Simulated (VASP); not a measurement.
# Ta2H (Pmm2) in VASP: single point with PBEsol

Aim: the single point of Ta2H with PBEsol.

Everything below comes from runs of VASP 6.6.1. Logs are shortened: lines on timing, memory, paths and dates and some standing lists are left out, and cuts for length are marked.

**1. The cell of the first run**

Symmetry: Pmm2, No. 25, orthorhombic system. The conventional cell has a = 3.330 Å, b = 3.414 Å, c = 3.376 Å, α = 90.00°, β = 90.00°, γ = 90.00°. Within 2.5 Å of Ta (site symmetry mm2) lie 2 H at 1.92 Å. Within 2.5 Å of Ta (site symmetry mm2) lie 2 H at 1.88 Å. Within 2.5 Å of H (site symmetry mm2) lie 4 Ta at 1.88 to 1.92 Å.

**2. Single point, PBEsol (uniaxial strain along a: +2.0 %)**

INCAR reads:

```
PREC = Accurate
ENCUT = 500
EDIFF = 1E-6
ISMEAR = 0
SIGMA = 0.1
LREAL = F
LASPH = T
NELM = 120
ALGO = Normal
ISIF = 2
LWAVE = F
LCHARG = T
GGA = PS
LELF = T
LVHAR = T
NBANDS = 20
GGA_COMPAT = F
```

KPOINTS reads:

```
regular mesh
0
Gamma
  12 12 12
```

POSCAR reads:

```
Ta2H
1.0
    3.4137289085      0.0000000000      0.0000000000
    0.0000000000      3.3300590823      0.0000000000
    0.0000000000      0.0000000000      3.3760001812
Ta H
2 1
Direct
    0.5000000000      0.0000000000      0.7399944571
    0.0000000000      0.5000000000      0.2600055429
    0.0000000000      0.0000000000      0.0000000000
```

Potentials or basis: VASP PAW PBE potentials, release 64 (Ta_sv_GW, H).

Started as:

```console
$ cat potpaw_PBE.64/Ta_sv_GW/POTCAR potpaw_PBE.64/H/POTCAR > POTCAR
$ mpirun -np 1 vasp_std > vasp.out
```

OUTCAR:

```text
PREC = Accurate
   ENCUT = 500
   EDIFF = 1E-6
   ISMEAR = 0
   LREAL = F
   LASPH = T
   NELM = 120
   ISIF = 2
   GGA = PS

 ion  position               nearest neighbor table
   1  0.500  0.000  0.740-   3 1.92   3 1.92   2 2.88   2 2.88   2 2.88   2 2.88   2 2.96   2 2.96
                             2 2.96   2 2.96
   2  0.000  0.500  0.260-   3 1.88   3 1.88   1 2.88   1 2.88   1 2.88   1 2.88   1 2.96   1 2.96
                             1 2.96   1 2.96
   3  0.000  0.000  0.000-   2 1.88   2 1.88   1 1.92   1 1.92

  LATTYP: Found a simple orthorhombic cell.
 ALAT       =     3.3300590823
 B/A-ratio  =     1.0137958810
 C/A-ratio  =     1.0251256281

  Lattice vectors:

 A1 = (   0.0000000000,   3.3300590823,   0.0000000000)
 A2 = (   0.0000000000,   0.0000000000,   3.3760001812)
 A3 = (   3.4137289085,   0.0000000000,   0.0000000000)

Analysis of symmetry for initial positions (statically):
=====================================================================
 Subroutine PRICEL returns:
 Original cell was already a primitive cell.

 Routine SETGRP: Setting up the symmetry group for a
 simple orthorhombic supercell.

 Subroutine GETGRP returns: Found  4 space group operations
 (whereof  4 operations were pure point group operations)
 out of a pool of  8 trial point group operations.

The static configuration has the point symmetry C_2v.

Analysis of symmetry for dynamics (positions and initial velocities):
=====================================================================
 Subroutine PRICEL returns:
 Original cell was already a primitive cell.

 Routine SETGRP: Setting up the symmetry group for a
 simple orthorhombic supercell.

 Subroutine GETGRP returns: Found  4 space group operations
 (whereof  4 operations were pure point group operations)
 out of a pool of  8 trial point group operations.

The dynamic configuration has the point symmetry C_2v.

 Subroutine INISYM returns: Found  4 space group operations
 (whereof  4 operations are pure point group operations),
 and found     1 'primitive' translations

----------------------------------------------------------------------------------------

                                     Primitive cell

  volume of cell :      38.3781

  direct lattice vectors                    reciprocal lattice vectors
     3.413728908  0.000000000  0.000000000     0.292934801  0.000000000  0.000000000
     0.000000000  3.330059082  0.000000000     0.000000000  0.300294972  0.000000000
     0.000000000  0.000000000  3.376000181     0.000000000  0.000000000  0.296208515

[... 85 lines left out ...]
   EDIFF  = 0.1E-05   stopping-criterion for ELM
   LREAL  =      F    real-space projection
   EDIFFG = 0.1E-04   stopping-criterion for IOM
   NSW    =      0    number of steps for IOM
   IBRION =     -1    ionic relax: 0-MD 1-quasi-New 2-CG
   NFREE  =      0    steps in history (QN), initial steepest desc. (CG)
   ISIF   =      2    stress and relaxation
   ISYM   =      2    0-nonsym 1-usesym 2-fastsym
   POTIM  = 0.5000    time-step for ionic-motion
   TEBEG  =    0.0;   TEEND  =   0.0 temperature during run
   PSTRESS=    0.0 pullay stress
   NELECT =      27.0000    total number of electrons
   NUPDOWN=      -1.0000    fix difference up-down
   EMIN   =  10.00;   EMAX   =-10.00  energy-range for DOS
   EFERMI =   0.00;   METHOD = LEGACY
   ISMEAR =     0;   SIGMA  =   0.10  broadening in eV -4-tet -1-fermi 0-gaus
   EFERMI_NEDOS =   21; number of points for ismear=-14 and -15
   IALGO  =     38    algorithm
   IMIX   =      4    mixing-type and parameters
     AMIX     =   0.40;   BMIX     =  1.00
     AMIX_MAG =   1.60;   BMIX_MAG =  1.00
  volume/ion in A,a.u.               =      12.79        86.33
  Fermi-wavevector in a.u.,A,eV,Ry     =   1.456023  2.751485 28.844397  2.120003
  Thomas-Fermi vector in A             =   2.572990
   LORBIT       =      0    0 simple, 1 ext, 2 COOP (PROOUT), +10 PAW based schemes
   GGA     = PS    functional components
   LHFCALC =     F    Hartree Fock is set to
   AEXX    =    0.0000 exact exchange contribution
   IVDW    =     0    specifies the selected vdW correction
   LEPSILON=     F    determine dielectric tensor
   LRPA    =     F    only Hartree local field effects (RPA)
 non-spin polarized calculation
 Gauss-broadening in eV      SIGMA  =   0.10
  energy-cutoff  :      500.00
  volume of cell :       38.38
 maximum number of plane-waves:      1000
 NGX is ok and might be reduce to    28

 number of electron      27.0000004 magnetization

 Free energy of the ion-electron system (eV)
  ---------------------------------------------------
  ext. energy  EPLUGINS =         0.00000000
  ---------------------------------------------------
  free energy    TOTEN  =       -33.86115712 eV

  energy without entropy =      -33.85273273  energy(sigma->0) =      -33.85694493

 E-fermi :  10.0472     XC(G=0): -13.0634

 val. band max:       10.0459661496   @ k =   0.1667   0.4167   0.0833
 cond. band min:      10.0529399680   @ k =   0.0833   0.0833   0.0000
 fundamental gap:      0.0069738184
 Fermi energy:        10.0472447507

 k-point     1 :       0.0000    0.0000    0.0000
  band No.  band energies     occupation
      1     -57.3315      2.00000
      2     -57.1699      2.00000
      3     -24.0513      2.00000
      4     -24.0061      2.00000
      5     -23.9965      2.00000
      6     -23.3151      2.00000
[... 541 lines left out ...]
     19      16.1056      0.00000
     20      16.5741      0.00000

 [... further k-points ...]

------------------------ aborting loop because EDIFF is reached ----------------------------------------

  FORCE on cell =-STRESS in cart. coord.  units (eV):
  Direction    XX          YY          ZZ          XY          YZ          ZX
  --------------------------------------------------------------------------------------
  -------------------------------------------------------------------------------------
  Total       -1.4753368     -0.3067236     -0.5021566      0.0000000      0.0000000      0.0000000
  in kB      -61.5911519    -12.8048436    -20.9636226      0.0000000      0.0000000      0.0000000
  external PRESSURE =     -31.7865394 kB  Pullay stress =       0.0000000 kB

 VOLUME and BASIS-vectors are now :
 -----------------------------------------------------------------------------
  energy-cutoff  :      500.00
  volume of cell :       38.38
      direct lattice vectors                 reciprocal lattice vectors
     3.413728908  0.000000000  0.000000000     0.292934801  0.000000000  0.000000000
     0.000000000  3.330059082  0.000000000     0.000000000  0.300294972  0.000000000
     0.000000000  0.000000000  3.376000181     0.000000000  0.000000000  0.296208515

 POSITION                                       TOTAL-FORCE (eV/Angst)
 -----------------------------------------------------------------------------------
      1.70686      0.00000      2.49822         0.000000      0.000000      0.119302
      0.00000      1.66503      0.87778         0.000000      0.000000      0.071486
      0.00000      0.00000      0.00000         0.000000      0.000000     -0.190788
 -----------------------------------------------------------------------------------
    total drift:                                0.000000      0.000000      0.000138

  FREE ENERGIE OF THE ION-ELECTRON SYSTEM (eV)
  ---------------------------------------------------
  free  energy   TOTEN  =       -33.8611571211 eV

  energy  without entropy=      -33.8527327309  energy(sigma->0) =      -33.85694493
```

OSZICAR:

```text
N       E                     dE             d eps       ncg     rms          rms(c)
DAV:   1     0.212949921166E+03    0.21295E+03   -0.16284E+04 13848   0.125E+03
DAV:   2    -0.222836830705E+02   -0.23523E+03   -0.22992E+03 17368   0.369E+02
DAV:   3    -0.360990091529E+02   -0.13815E+02   -0.13716E+02 19400   0.787E+01
[... 14 lines left out ...]
DAV:  18    -0.338612755801E+02    0.78774E-04   -0.36493E-05 14676   0.568E-02    0.202E+00
DAV:  19    -0.338612058872E+02    0.69693E-04   -0.60686E-05 16048   0.698E-02    0.134E+00
DAV:  20    -0.338611664791E+02    0.39408E-04   -0.57868E-05 14956   0.683E-02    0.585E-01
DAV:  21    -0.338611579832E+02    0.84959E-05   -0.15774E-05 16272   0.352E-02    0.202E-01
DAV:  22    -0.338611571211E+02    0.86218E-06   -0.12451E-06  8768   0.913E-03
   1 F= -.33861157E+02 E0= -.33856945E+02  d E =-.842439E-02
```

stdout:

```text
POSCAR found type information on POSCAR TaH
 POSCAR found :  2 types and       3 ions
 scaLAPACK will be used
 -----------------------------------------------------------------------------
|                                                                             |
|                                                                             |
|     You enforced a specific xc type in the INCAR file but a different       |
|     I HOPE YOU KNOW WHAT YOU ARE DOING!                                     |
|                                                                             |
 -----------------------------------------------------------------------------

 LDA part: xc-table for (Slater+PW92), standard interpolation
 POSCAR, INCAR and KPOINTS ok, starting setup
 FFT: planning ... GRIDC
 FFT: planning ... GRID_SOFT
 FFT: planning ... GRID
 WAVECAR not read
 entering main loop
```

Wall time 4.3 min (1 thread of Intel Xeon Platinum 8488C (Sapphire Rapids), shared host); peak memory 0.35 GiB.

Results:

* Free energy: -33.8612 eV
* Pressure: -3.2 GPa
* Largest force: 0.191 eV/Å
* Band gap on the k mesh: zero (an odd number of electrons rules out a gap without spin polarisation)

Forces on the atoms (eV/Å):
```
Ta   0.000  0.000  0.119
Ta   0.000  0.000  0.071
H    0.000  0.000 -0.191
```

Levels at points of the mesh, in eV from the Fermi level:
```tsv
k point	band 11	band 12	band 13	band 14	band 15	band 16	band 17	band 18
(0.00, 0.00, 0.00)	-3.80	0.19	0.47	0.48	3.06	3.47	4.79	5.98
(0.50, 0.00, 0.00)	-1.59	-1.03	-0.21	0.94	1.13	1.18	2.48	3.00
(0.00, 0.50, 0.00)	-1.53	-0.95	-0.33	0.63	0.83	1.12	2.35	2.86
(0.50, 0.50, 0.00)	-4.48	-1.46	-0.59	1.32	3.16	3.37	4.16	4.34
(0.00, 0.00, 0.50)	-1.89	-1.42	0.37	0.59	1.02	1.25	2.55	3.05
(0.50, 0.00, 0.50)	-1.78	-1.38	-0.81	1.00	2.96	2.99	4.20	4.28
(0.00, 0.50, 0.50)	-2.07	-1.69	-0.61	1.16	3.38	3.43	4.34	4.48
(0.50, 0.50, 0.50)	-1.53	-1.44	-1.40	-1.10	4.01	4.32	4.55	4.62
```

Caveat: the cell differs from its parent crystal (uniaxial strain along a: +2.0 %); the cell stands under tension; the PAW data sets were made with another functional, which shifts forces and pressure a little; spin-orbit coupling is left out, which moves the levels of the heavy elements.
